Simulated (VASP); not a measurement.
# VO2 in VASP: single point with r2SCAN

Aim: the single point of VO2 with r2SCAN.

Everything below comes from runs of VASP 6.6.1. Logs are shortened: lines on timing, memory, paths and dates and some standing lists are left out, and cuts for length are marked.

## 1. The cell of the first run

The typed cell holds 6 atoms: a = 4.541 Å, b = 2.830 Å, c = 4.540 Å, α = 90.00°, β = 90.00°, γ = 90.00°.

## 2. Single point, r2SCAN, collinear spin, ferromagnetic start

The input, POSCAR:

```
VO2
1.0
    4.5404280681      0.0000000000      0.0718558525
    0.0000000000      2.8298750694      0.0000000000
   -0.0718425524      0.0000000000      4.5396946053
V O
2 4
Direct
    0.0000000000      0.0000000000      0.0000000000
    0.5000000000      0.5000000000      0.5000000000
    0.8003688097      0.5000000000      0.1997093654
    0.1996311903      0.5000000000      0.8002906346
    0.6996293315      0.0000000000      0.6997119308
    0.3003706685      0.0000000000      0.3002880692
```

The input, INCAR.step1:

```
PREC = Accurate
ENCUT = 660
ISMEAR = 0
SIGMA = 0.1
LREAL = F
LASPH = T
NELM = 200
ISPIN = 2
MAGMOM = 0.98 0.98 0 0 0 0
LMAXMIX = 4
NBANDS = 38
GGA = PE
ALGO = Normal
EDIFF = 1E-5
LWAVE = T
LCHARG = F
GGA_COMPAT = F
KPAR = 4
```

The input, INCAR.step2:

```
PREC = Accurate
ENCUT = 660
EDIFF = 1E-6
ISMEAR = 0
SIGMA = 0.1
LREAL = F
LASPH = T
NELM = 200
ALGO = Normal
ISIF = 2
LWAVE = F
LCHARG = F
ISPIN = 2
MAGMOM = 0.98 0.98 0 0 0 0
LORBIT = 11
LMAXMIX = 4
METAGGA = R2SCAN
LMIXTAU = T
NBANDS = 38
ISTART = 1
GGA_COMPAT = F
KPAR = 4
```

The input, KPOINTS:

```
regular mesh
0
Gamma
  8 12 8
```

Potentials or basis: VASP PAW PBE potentials, release 64 (V_sv, O).

Launch:

```
$ cat potpaw_PBE.64/V_sv/POTCAR potpaw_PBE.64/O/POTCAR > POTCAR
$ cp INCAR.step1 INCAR
$ mpirun -np 4 vasp_std > vasp.out
$ cp INCAR.step2 INCAR
$ mpirun -np 4 vasp_std > vasp.out
```

OUTCAR:

```text
PREC = Accurate
   ENCUT = 660
   EDIFF = 1E-6
   ISMEAR = 0
   LREAL = F
   LASPH = T
   NELM = 200
   ISIF = 2
   ISPIN = 2
   LORBIT = 11
   METAGGA = R2SCAN
   ISTART = 1

 ion  position               nearest neighbor table
   1  0.000  0.000  0.000-   3 1.91   4 1.91   3 1.91   4 1.91   5 1.93   6 1.93
   2  0.500  0.500  0.500-   5 1.91   6 1.91   5 1.91   6 1.91   3 1.93   4 1.93
   3  0.800  0.500  0.200-   1 1.91   1 1.91   2 1.93
   4  0.200  0.500  0.800-   1 1.91   1 1.91   2 1.93
   5  0.700  0.000  0.700-   2 1.91   2 1.91   1 1.93
   6  0.300  0.000  0.300-   2 1.91   2 1.91   1 1.93

  LATTYP: Found a simple orthorhombic cell.
 ALAT       =     2.8298750694
 B/A-ratio  =     1.6044040558
 C/A-ratio  =     1.6046632833

  Lattice vectors:

 A1 = (   0.0000000000,   2.8298750694,   0.0000000000)
 A2 = (  -0.0718425524,   0.0000000000,   4.5396946053)
 A3 = (   4.5404280681,   0.0000000000,   0.0718558525)

Analysis of symmetry for initial positions (statically):
=====================================================================
 Subroutine PRICEL returns:
 Original cell was already a primitive cell.

 Routine SETGRP: Setting up the symmetry group for a
 simple orthorhombic supercell.

 Subroutine GETGRP returns: Found  8 space group operations
 (whereof  4 operations were pure point group operations)
 out of a pool of  8 trial point group operations.

The static configuration has the point symmetry C_2h.
 The point group associated with its full space group is D_2h.

Analysis of symmetry for dynamics (positions and initial velocities):
=====================================================================
 Subroutine PRICEL returns:
 Original cell was already a primitive cell.

 Routine SETGRP: Setting up the symmetry group for a
 simple orthorhombic supercell.

 Subroutine GETGRP returns: Found  8 space group operations
 (whereof  4 operations were pure point group operations)
 out of a pool of  8 trial point group operations.

The dynamic configuration has the point symmetry C_2h.
 The point group associated with its full space group is D_2h.

Analysis of structural, dynamic, and magnetic symmetry:
=====================================================================
 Subroutine PRICEL returns:
 Original cell was already a primitive cell.

 Routine SETGRP: Setting up the symmetry group for a
 simple orthorhombic supercell.

 Subroutine GETGRP returns: Found  8 space group operations
 (whereof  4 operations were pure point group operations)
 out of a pool of  8 trial point group operations.

The overall configuration has the point symmetry C_2h.
 The point group associated with its full space group is D_2h.

 Subroutine INISYM returns: Found  8 space group operations
 (whereof  4 operations are pure point group operations),
 and found     1 'primitive' translations

----------------------------------------------------------------------------------------

                                     Primitive cell

  volume of cell :      58.3444

  direct lattice vectors                    reciprocal lattice vectors
     4.540428068  0.000000000  0.071855852     0.220188405  0.000000000  0.003484573
     0.000000000  2.829875069  0.000000000     0.000000000  0.353372490  0.000000000
    -0.071842552  0.000000000  4.539694605    -0.003485218  0.000000000  0.220223980

  length of vectors
     4.540996620  2.829875069  4.540263039     0.220215975  0.353372490  0.220251556

  position of ions in fractional coordinates (direct lattice)
     0.000000000  0.000000000  0.000000000
     0.500000000  0.500000000  0.500000000
     0.800368810  0.500000000  0.199709365
     0.199631190  0.500000000  0.800290635
     0.699629331  0.000000000  0.699711931
     0.300370669  0.000000000  0.300288069

  ion indices of the primitive-cell ions
   primitive index   ion index
                 1           1
                 2           2
                 3           3
                 4           4
                 5           5
[... 33 lines left out ...]
  0.375000  0.000000 -0.000000      2.000000
  0.500000  0.000000 -0.000000      1.000000
  0.000000  0.083333  0.000000      2.000000
[... 16 lines left out ...]
  0.250000  0.333333 -0.000000      4.000000
  0.375000  0.333333 -0.000000      4.000000
 [... further k-points ...]
   k-points           NKPTS =    175   k-points in BZ     NKDIM =    175   number of bands    NBANDS=     38
   number of dos      NEDOS =    301   number of ions     NIONS =      6
   total plane-waves  NPLWV =  38400
   dimension x,y,z NGX =    40 NGY =   24 NGZ =   40
   dimension x,y,z NGXF=    80 NGYF=   48 NGZF=   80
   ions per type =               2   4
   NGX,Y,Z   is equivalent  to a cutoff of  14.64, 14.10, 14.65 a.u.
   NGXF,Y,Z  is equivalent  to a cutoff of  29.29, 28.20, 29.29 a.u.
 SYSTEM =  unknown system
   PREC   = accura    normal or accurate (medium, high low for compatibility)
   ISTART =      1    job   : 0-new  1-cont  2-samecut
   ICHARG =      0    charge: 1-file 2-atom 10-const
   ISPIN  =      2    spin polarized calculation?
   LNONCOLLINEAR =      F non collinear calculations
   LSORBIT =      F    spin-orbit coupling
   LASPH  =      T    aspherical Exc in radial PAW
   ENCUT  =  660.0 eV  48.51 Ry    6.96 a.u.   9.51  5.93  9.51*2*pi/ulx,y,z
   NELM   =    200;   NELMIN=  2; NELMDL=  0     # of ELM steps
   EDIFF  = 0.1E-05   stopping-criterion for ELM
   LREAL  =      F    real-space projection
   EDIFFG = 0.1E-04   stopping-criterion for IOM
   NSW    =      0    number of steps for IOM
   IBRION =     -1    ionic relax: 0-MD 1-quasi-New 2-CG
   NFREE  =      0    steps in history (QN), initial steepest desc. (CG)
   ISIF   =      2    stress and relaxation
   ISYM   =      2    0-nonsym 1-usesym 2-fastsym
   POTIM  = 0.5000    time-step for ionic-motion
   TEBEG  =    0.0;   TEEND  =   0.0 temperature during run
   PSTRESS=    0.0 pullay stress
   NELECT =      50.0000    total number of electrons
   NUPDOWN=      -1.0000    fix difference up-down
   EMIN   =  10.00;   EMAX   =-10.00  energy-range for DOS
   EFERMI =   0.00;   METHOD = LEGACY
   ISMEAR =     0;   SIGMA  =   0.10  broadening in eV -4-tet -1-fermi 0-gaus
   EFERMI_NEDOS =   21; number of points for ismear=-14 and -15
   IALGO  =     38    algorithm
   IMIX   =      4    mixing-type and parameters
     AMIX     =   0.40;   BMIX     =  1.00
     AMIX_MAG =   1.60;   BMIX_MAG =  1.00
  volume/ion in A,a.u.               =       9.72        65.62
  Fermi-wavevector in a.u.,A,eV,Ry     =   1.555005  2.938533 32.899422  2.418039
  Thomas-Fermi vector in A             =   2.659009
   LORBIT       =     11    0 simple, 1 ext, 2 COOP (PROOUT), +10 PAW based schemes
   METAGGA = R2SCAN    functional components
   LHFCALC =     F    Hartree Fock is set to
   AEXX    =    0.0000 exact exchange contribution
   IVDW    =     0    specifies the selected vdW correction
   LEPSILON=     F    determine dielectric tensor
   LRPA    =     F    only Hartree local field effects (RPA)
 spin polarized calculation
 Gauss-broadening in eV      SIGMA  =   0.10
  energy-cutoff  :      660.00
  volume of cell :       58.34
 maximum number of plane-waves:      2276
 NGX is ok and might be reduce to    40

 number of electron      49.9999988 magnetization       2.0000000

 Free energy of the ion-electron system (eV)
  ---------------------------------------------------
  ext. energy  EPLUGINS =         0.00000000
  ---------------------------------------------------
  free energy    TOTEN  =       -68.00874215 eV

  energy without entropy =      -67.99493548  energy(sigma->0) =      -68.00183881

 E-fermi :   6.1614     XC(G=0): -12.6354

 val. band max:        6.1579410829   @ k =   0.0000   0.0833   0.2500
 cond. band min:       6.1630169237   @ k =   0.3750   0.3333   0.1250
 fundamental gap:      0.0050758407
 Fermi energy:         6.1613833454

 spin component 1

 k-point     1 :       0.0000    0.0000    0.0000
  band No.  band energies     occupation
      1     -62.6048      1.00000
      2     -62.5946      1.00000
      3     -35.3394      1.00000
      4     -35.3393      1.00000
      5     -35.2336      1.00000
      6     -35.2335      1.00000
[... 949 lines left out ...]
     36      18.6385      0.00000
     37      20.7191      0.00000

 [... further k-points ...]

 spin component 2

 k-point     1 :       0.0000    0.0000    0.0000
  band No.  band energies     occupation
      1     -61.1000      1.00000
      2     -61.0889      1.00000
      3     -33.8907      1.00000
      4     -33.8905      1.00000
      5     -33.7329      1.00000
      6     -33.7097      1.00000
[... 949 lines left out ...]
     36      18.7637      0.00000
     37      20.9151      0.00000

 [... further k-points ...]

 [bands above 37 left out]

------------------------ aborting loop because EDIFF is reached ----------------------------------------

  FORCE on cell =-STRESS in cart. coord.  units (eV):
  Direction    XX          YY          ZZ          XY          YZ          ZX
  --------------------------------------------------------------------------------------
  -------------------------------------------------------------------------------------
  Total        0.2194826      0.4439375      0.2249587      0.0000000      0.0000000     -0.0000866
  in kB        6.0271379     12.1908223      6.1775166      0.0000000      0.0000000     -0.0023782
  external PRESSURE =       8.1318256 kB  Pullay stress =       0.0000000 kB

 VOLUME and BASIS-vectors are now :
 -----------------------------------------------------------------------------
  energy-cutoff  :      660.00
  volume of cell :       58.34
      direct lattice vectors                 reciprocal lattice vectors
     4.540428068  0.000000000  0.071855852     0.220188405  0.000000000  0.003484573
     0.000000000  2.829875069  0.000000000     0.000000000  0.353372490  0.000000000
    -0.071842552  0.000000000  4.539694605    -0.003485218  0.000000000  0.220223980

 POSITION                                       TOTAL-FORCE (eV/Angst)
 -----------------------------------------------------------------------------------
      0.00000      0.00000      0.00000         0.000000      0.000000      0.000000
      2.23429      1.41494      2.30578         0.000000      0.000000      0.000000
      3.61967      1.41494      0.96413        -0.029489      0.000000      0.028539
      0.84892      1.41494      3.64742         0.029489      0.000000     -0.028539
      3.12635      0.00000      3.22675         0.028571     -0.000000      0.029458
      1.34224      0.00000      1.38480        -0.028571      0.000000     -0.029458
 -----------------------------------------------------------------------------------
    total drift:                                0.000000      0.000000     -0.000000

  FREE ENERGIE OF THE ION-ELECTRON SYSTEM (eV)
  ---------------------------------------------------
  free  energy   TOTEN  =       -68.0087421484 eV

  energy  without entropy=      -67.9949354798  energy(sigma->0) =      -68.00183881

 total charge

# of ion       s       p       d       tot
------------------------------------------
    1        2.280   6.343   2.872  11.495
    2        2.280   6.343   2.872  11.495
    3        1.574   3.516   0.000   5.091
    4        1.574   3.516   0.000   5.091
    5        1.574   3.516   0.000   5.091
    6        1.574   3.516   0.000   5.091
--------------------------------------------------
tot         10.857  26.752   5.744  43.353

 magnetization (x)

# of ion       s       p       d       tot
------------------------------------------
    1        0.015   0.013   1.088   1.116
    2        0.015   0.013   1.088   1.116
    3       -0.002  -0.080   0.000  -0.082
    4       -0.002  -0.080   0.000  -0.082
    5       -0.002  -0.080   0.000  -0.082
    6       -0.002  -0.080   0.000  -0.082
--------------------------------------------------
tot          0.020  -0.294   2.176   1.903
```

Wall time 12 min (4 MPI ranks of Intel Xeon Platinum 8259CL at 2.50GHz (Skylake/Cascade Lake), shared host); peak memory 0.78 GiB.

Results:

```
Free energy                                           : -68.0087 eV
Pressure                                              : 0.8 GPa
Largest force                                         : 0.041 eV/Å
Band gap on the k mesh                                : zero (filled and empty bands overlap)
Net moment                                            : 2.00 μB per cell
Site moments                                          : V +1.12; O -0.08 μB
Valence electrons inside the program's atomic spheres : V 11.49; O 5.09
```

Forces on the atoms (eV/Å):
```
V    0.000  0.000  0.000
V    0.000  0.000  0.000
O   -0.029  0.000  0.029
O    0.029  0.000 -0.029
O    0.029  0.000  0.029
O   -0.029  0.000 -0.029
```

Caveat: the PAW data sets were made with another functional, which shifts forces and pressure a little; semilocal functionals often make such compounds metallic where correlation or magnetic order opens a gap, which also shifts bond lengths. With open d or f shells a metallic result of r2SCAN can be an artefact of self-interaction; +U or a hybrid may open a gap.
